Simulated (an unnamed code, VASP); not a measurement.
B2Te in VASP and in the unnamed code

```
B Te
1.0
     0.00000    2.89774    2.89774
     2.89774    0.00000    2.89774
     2.89774    2.89774    0.00000
B Te
2 1
Direct
  0.25000 0.25000 0.25000
  0.75000 0.75000 0.75000
  0.00000 0.00000 0.00000
```

Alike in both runs: functional PBE; k mesh 6 × 6 × 6; occupations gaussian, width 0.1 eV; no spin polarisation.

The unnamed code relaxed the structure, and its values are those at the end. VASP's run is a single point on that final structure, the one shown.

|  | VASP | unnamed code |
| --- | --- | --- |
| version | VASP 6.6.1 | unnamed code |
| potentials or method | VASP PAW PBE potentials, release 64 (B, Te) | scalar-relativistic, plane waves, PAW |
| plane-wave cutoff (eV) | 500 | 420 |
| valence electrons in the cell | 12 | 22 |

|  | VASP | unnamed code | unnamed code less VASP |
| --- | --- | --- | --- |
| gap on the k mesh at the Fermi level (eV) | none | none | - |
| pressure (GPa) | 0.0 | 0.0 | -0.05 |

A gap of «none» marks a metal or a gap that the smearing closes. The functional is the same, so the differences come from potentials, cutoffs and numerics. VASP's potentials hold 12 valence electrons a cell and the unnamed code's 22, so a difference there can come from the potentials and not from the codes.

Neither program's run includes spin-orbit coupling.

Cost of the runs:

- unnamed code: 6.1 s of wall time on 1 thread of an Intel Xeon Platinum 8259CL (Skylake/Cascade Lake), started by `dft run input.yaml --threads 1 --pin off --max-ram 2560MiB --backend cpu --events-out ev --progress --plain --runs-dir out`.

Each run was timed once on a shared host, so it is rough. The unnamed code's time covers its whole relaxation, of 4 steps. The unnamed code was a development build.
